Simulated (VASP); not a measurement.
# SrIBr in VASP: further runs

The runs below take SrIBr through single point, with PBE+D3(BJ).

Everything below comes from runs of VASP 6.6.1. Logs are shortened: lines on timing, memory, paths and dates and some standing lists are left out, and cuts for length are marked.

**1. The cell of the first run**

The cell holds a slab with vacuum, 3 atoms: a = 4.713 Å, b = 4.644 Å, c = 32.000 Å, α = 90.00°, β = 90.00°, γ = 120.49°.

**2. Single point, PBE+D3(BJ) (strain along x +0.020, then relaxed in part)**

Input file INCAR:

```
PREC = Accurate
ENCUT = 400
EDIFF = 1E-6
ISMEAR = 0
SIGMA = 0.02
LREAL = F
LASPH = T
NELM = 120
ALGO = Normal
ISIF = 2
LWAVE = F
LCHARG = F
LDIPOL = T
IDIPOL = 3
DIPOL = 0.5 0.5 0.500
GGA = PE
IVDW = 12
NBANDS = 19
GGA_COMPAT = F
NELMDL = -8
```

Input file KPOINTS:

```
regular mesh
0
Gamma
  6 6 1
```

Input file POSCAR:

```
SrIBr
1.0
    4.7130344018      0.0000000000      0.0000000000
   -2.3565172009      4.0015760008      0.0000000000
    0.0000000000      0.0000000000     32.0000000000
Sr Br I
1 1 1
Direct
    0.0000235656      0.0000471312      0.5038433453
    0.3351693095      0.6703386189      0.5506429868
    0.6648071250      0.3296142499      0.4455136679
```

Potentials or basis: VASP PAW PBE potentials, release 64 (Sr_sv, Br, I).

Launch:

```
$ cat potpaw_PBE.64/Sr_sv/POTCAR potpaw_PBE.64/Br/POTCAR potpaw_PBE.64/I/POTCAR > POTCAR
$ mpirun -np 1 vasp_std > vasp.out
```

OUTCAR:

```text
PREC = Accurate
   ENCUT = 400
   EDIFF = 1E-6
   ISMEAR = 0
   LREAL = F
   LASPH = T
   NELM = 120
   ISIF = 2
   GGA = PE
   IVDW = 12
   NELMDL = -8
 IVDW          = 12

 ion  position               nearest neighbor table
   1  0.000  0.000  0.504-   2 3.07   2 3.09   2 3.09   3 3.27   3 3.28   3 3.28
   2  0.335  0.670  0.551-   1 3.07   1 3.09   1 3.09
   3  0.665  0.330  0.446-   1 3.27   1 3.28   1 3.28

  Warning from LATTYP: Monoclinic adjustment (A1->A3, A2->A1, A3->A2)!
  LATTYP: Found a base centered orthorhombic cell.
 ALAT       =     4.7130344018
 B/A-ratio  =     1.6980890270
 C/A-ratio  =     6.7896809724

  Lattice vectors:

 A1 = (   2.3565172009,  -4.0015760008,   0.0000000000)
 A2 = (   2.3565172009,   4.0015760008,   0.0000000000)
 A3 = (   0.0000000000,   0.0000000000,  32.0000000000)

Analysis of symmetry for initial positions (statically):
=====================================================================
 Subroutine PRICEL returns:
 Original cell was already a primitive cell.

 Routine SETGRP: Setting up the symmetry group for a
 base centered orthorhombic supercell.

 Subroutine GETGRP returns: Found  2 space group operations
 (whereof  2 operations were pure point group operations)
 out of a pool of  8 trial point group operations.

The static configuration has the point symmetry C_1h.

Analysis of symmetry for dynamics (positions and initial velocities):
=====================================================================
 Subroutine PRICEL returns:
 Original cell was already a primitive cell.

 Routine SETGRP: Setting up the symmetry group for a
 base centered orthorhombic supercell.

 Subroutine GETGRP returns: Found  2 space group operations
 (whereof  2 operations were pure point group operations)
 out of a pool of  8 trial point group operations.

The dynamic configuration has the point symmetry C_1h.

 Subroutine INISYM returns: Found  2 space group operations
 (whereof  2 operations are pure point group operations),
 and found     1 'primitive' translations

----------------------------------------------------------------------------------------

                                     Primitive cell

  volume of cell :     603.5061

  direct lattice vectors                    reciprocal lattice vectors
     4.713034402  0.000000000  0.000000000     0.212177530  0.124950769  0.000000000
    -2.356517201  4.001576001  0.000000000     0.000000000  0.249901539  0.000000000
     0.000000000  0.000000000 32.000000000     0.000000000  0.000000000  0.031250000

  length of vectors
     4.713034402  4.643897480 32.000000000     0.246235658  0.249901539  0.031250000

  position of ions in fractional coordinates (direct lattice)
     0.000023566  0.000047131  0.503843345
     0.335169310  0.670338619  0.550642987
     0.664807125  0.329614250  0.445513668

  ion indices of the primitive-cell ions
   primitive index   ion index
                 1           1
                 2           2
                 3           3

----------------------------------------------------------------------------------------

 KPOINTS: regular mesh

Automatic generation of k-mesh.
 Grid dimensions read from file:
 generate k-points for:    6    6    1

 Generating k-lattice:

  Cartesian coordinates                     Fractional coordinates (reciprocal lattice)
     0.035362922  0.020825128  0.000000000     0.166666667  0.000000000  0.000000000
     0.000000000  0.041650256  0.000000000     0.000000000  0.166666667  0.000000000
     0.000000000  0.000000000  0.031250000     0.000000000  0.000000000  1.000000000

  Length of vectors
     0.041039276  0.041650256  0.031250000

  Shift w.r.t. Gamma in fractional coordinates (k-lattice)
     0.000000000  0.000000000  0.000000000

 Subroutine IBZKPT returns following result:
 ===========================================

 Found     13 irreducible k-points:

 Following reciprocal coordinates:
            Coordinates               Weight
  0.000000  0.000000  0.000000      1.000000
  0.166667  0.000000  0.000000      4.000000
  0.333333  0.000000  0.000000      4.000000
  0.500000  0.000000  0.000000      2.000000
  0.000000  0.166667  0.000000      2.000000
  0.166667  0.166667  0.000000      4.000000
  0.333333  0.166667  0.000000      4.000000
  0.500000  0.166667  0.000000      4.000000
 -0.333333  0.166667  0.000000      2.000000
  0.000000  0.333333  0.000000      2.000000
  0.166667  0.333333  0.000000      4.000000
  0.333333  0.333333  0.000000      2.000000
  0.000000  0.500000  0.000000      1.000000
   k-points           NKPTS =     13   k-points in BZ     NKDIM =     13   number of bands    NBANDS=     19
   number of dos      NEDOS =    301   number of ions     NIONS =      3
   total plane-waves  NPLWV = 201600
   dimension x,y,z NGX =    32 NGY =   30 NGZ =  210
   dimension x,y,z NGXF=    64 NGYF=   60 NGZF=  420
   ions per type =               1   1   1
   NGX,Y,Z   is equivalent  to a cutoff of  11.29, 10.74, 10.91 a.u.
   NGXF,Y,Z  is equivalent  to a cutoff of  22.58, 21.48, 21.82 a.u.
 SYSTEM =  unknown system
   PREC   = accura    normal or accurate (medium, high low for compatibility)
   ISTART =      0    job   : 0-new  1-cont  2-samecut
   ICHARG =      2    charge: 1-file 2-atom 10-const
   ISPIN  =      1    spin polarized calculation?
   LNONCOLLINEAR =      F non collinear calculations
   LSORBIT =      F    spin-orbit coupling
   LASPH  =      T    aspherical Exc in radial PAW
   ENCUT  =  400.0 eV  29.40 Ry    5.42 a.u.   7.69  7.57 52.18*2*pi/ulx,y,z
   NELM   =    120;   NELMIN=  2; NELMDL= -8     # of ELM steps
   EDIFF  = 0.1E-05   stopping-criterion for ELM
   LREAL  =      F    real-space projection
   EDIFFG = 0.1E-04   stopping-criterion for IOM
   NSW    =      0    number of steps for IOM
   IBRION =     -1    ionic relax: 0-MD 1-quasi-New 2-CG
   NFREE  =      0    steps in history (QN), initial steepest desc. (CG)
   ISIF   =      2    stress and relaxation
   ISYM   =      2    0-nonsym 1-usesym 2-fastsym
   POTIM  = 0.5000    time-step for ionic-motion
   TEBEG  =    0.0;   TEEND  =   0.0 temperature during run
   PSTRESS=    0.0 pullay stress
   NELECT =      24.0000    total number of electrons
   NUPDOWN=      -1.0000    fix difference up-down
   EMIN   =  10.00;   EMAX   =-10.00  energy-range for DOS
   EFERMI =   0.00;   METHOD = LEGACY
   ISMEAR =     0;   SIGMA  =   0.02  broadening in eV -4-tet -1-fermi 0-gaus
   EFERMI_NEDOS =   21; number of points for ismear=-14 and -15
   IALGO  =     38    algorithm
   IMIX   =      4    mixing-type and parameters
     AMIX     =   0.40;   BMIX     =  1.00
     AMIX_MAG =   1.60;   BMIX_MAG =  1.00
  volume/ion in A,a.u.               =     201.17      1357.55
  Fermi-wavevector in a.u.,A,eV,Ry     =   0.558794  1.055967  4.248422  0.312250
  Thomas-Fermi vector in A             =   1.593968
   LORBIT       =      0    0 simple, 1 ext, 2 COOP (PROOUT), +10 PAW based schemes
   GGA     = PE    functional components
   LHFCALC =     F    Hartree Fock is set to
   AEXX    =    0.0000 exact exchange contribution
   IVDW    =    12    specifies the selected vdW correction
   LEPSILON=     F    determine dielectric tensor
   LRPA    =     F    only Hartree local field effects (RPA)
 non-spin polarized calculation
 Gauss-broadening in eV      SIGMA  =   0.02
  energy-cutoff  :      400.00
  volume of cell :      603.51
 maximum number of plane-waves:     11025
   NGX = 15   NGY = 15   NGZ =105

 dipolmoment           0.000000      0.000000      0.000013 electrons x Angstroem

 number of electron      24.0000001 magnetization

 dipolmoment           0.000000      0.000000     -0.033797 electrons x Angstroem

 Free energy of the ion-electron system (eV)
  ---------------------------------------------------
  ext. energy  EPLUGINS =         0.00000000
  ---------------------------------------------------
  free energy    TOTEN  =       -10.55573851 eV

  energy without entropy =      -10.55573851  energy(sigma->0) =      -10.55573851

 E-fermi :  -5.2935     XC(G=0):  -1.8450

 val. band max:       -5.4186923044   @ k =   0.0000   0.0000   0.0000
 cond. band min:      -0.9548904415   @ k =   0.0000   0.0000   0.0000
 fundamental gap:      4.4638018629
 Fermi energy:        -5.2935292361

 k-point     1 :       0.0000    0.0000    0.0000
  band No.  band energies     occupation
      1     -39.1539      2.00000
      2     -21.2630      2.00000
      3     -21.1355      2.00000
      4     -21.1335      2.00000
      5     -18.5583      2.00000
      6     -15.9300      2.00000
[... 11 lines left out ...]
     18       1.1228      0.00000
     19       1.4057      0.00000

 k-point     2 :       0.1667    0.0000    0.0000
  band No.  band energies     occupation
      1     -39.1530      2.00000
      2     -21.2514      2.00000
      3     -21.1740      2.00000
      4     -21.1400      2.00000
      5     -18.5289      2.00000
      6     -15.9018      2.00000
[... 11 lines left out ...]
     18       1.4043      0.00000
     19       1.4869      0.00000

 k-point     3 :       0.3333    0.0000    0.0000
  band No.  band energies     occupation
      1     -39.1512      2.00000
      2     -21.2759      2.00000
      3     -21.2006      2.00000
      4     -21.1501      2.00000
      5     -18.4800      2.00000
      6     -15.8380      2.00000
[... 11 lines left out ...]
     18       1.7156      0.00000
     19       1.8403      0.00000

 k-point     4 :       0.5000    0.0000    0.0000
  band No.  band energies     occupation
      1     -39.1503      2.00000
      2     -21.3112      2.00000
      3     -21.1885      2.00000
      4     -21.1550      2.00000
      5     -18.4602      2.00000
      6     -15.8021      2.00000
[... 165 lines left out ...]
     18       1.8575      0.00000
     19       2.2296      0.00000

 k-point    12 :       0.3333    0.3333    0.0000
  band No.  band energies     occupation
      1     -39.1497      2.00000
      2     -21.2761      2.00000
      3     -21.2130      2.00000
      4     -21.1846      2.00000
      5     -18.4451      2.00000
      6     -15.7836      2.00000
[... 11 lines left out ...]
     18       2.0843      0.00000
     19       2.7050      0.00000

 k-point    13 :       0.0000    0.5000    0.0000
  band No.  band energies     occupation
      1     -39.1500      2.00000
      2     -21.3147      2.00000
      3     -21.1863      2.00000
      4     -21.1565      2.00000
      5     -18.4607      2.00000
      6     -15.7941      2.00000
[... 11 lines left out ...]
     18       1.8961      0.00000
     19       2.0104      0.00000

------------------------ aborting loop because EDIFF is reached ----------------------------------------

 vacuum level on the upper side and lower side of the slab       (xc-potential included)        -0.165         0.153

 Edisp (eV)   -0.49562

 E8    (eV) :    -0.2450

  FORCE on cell =-STRESS in cart. coord.  units (eV):
  Direction    XX          YY          ZZ          XY          YZ          ZX
  --------------------------------------------------------------------------------------
  -------------------------------------------------------------------------------------
  Total      -0.31950    -0.02975     0.02754     0.00000     0.01468     0.00000
  in kB      -0.84820    -0.07899     0.07311     0.00000     0.03898     0.00000
  external pressure =       -0.28 kB  Pullay stress =        0.00 kB

 VOLUME and BASIS-vectors are now :
 -----------------------------------------------------------------------------
  energy-cutoff  :      400.00
  volume of cell :      603.51
      direct lattice vectors                 reciprocal lattice vectors
     4.713034402  0.000000000  0.000000000     0.212177530  0.124950769  0.000000000
    -2.356517201  4.001576001  0.000000000     0.000000000  0.249901539  0.000000000
     0.000000000  0.000000000 32.000000000     0.000000000  0.000000000  0.031250000

 POSITION                                       TOTAL-FORCE (eV/Angst)
 -----------------------------------------------------------------------------------
      0.00000      0.00019     16.12299        -0.000000     -0.000698     -0.000059
      0.00000      2.68241     17.62058        -0.000000      0.004831      0.017055
      2.35652      1.31898     14.25644         0.000000     -0.004133     -0.016996
 -----------------------------------------------------------------------------------
    total drift:                                0.000015      0.000431      0.000293

  FREE ENERGIE OF THE ION-ELECTRON SYSTEM (eV)
  ---------------------------------------------------
  free  energy   TOTEN  =       -11.0513612940 eV

  energy  without entropy=      -11.0513612940  energy(sigma->0) =      -11.05136129

 vacuum level on the upper side and lower side of the slab         1.245         1.569
```

Run time: 3.4 min. Hardware: 1 thread of Intel Xeon (Emerald Rapids), shared host; peak memory 0.53 GiB.

What came out:

```yaml
Free_energy: -11.0514 eV
Largest_force: 0.018 eV/Å
Band_gap_on_the_k_mesh: 4.46 eV
Dispersion_energy_per_atom: -0.165 eV
```

Forces on the atoms (eV/Å):
```
Sr   0.000 -0.001  0.000
Br   0.000  0.005  0.017
I    0.000 -0.004 -0.017
```

Caveat: the cell differs from its parent crystal (strain along x +0.020, then relaxed in part); spin-orbit coupling is left out, which moves the levels of the heavy elements.

[end of part 1 of 2]
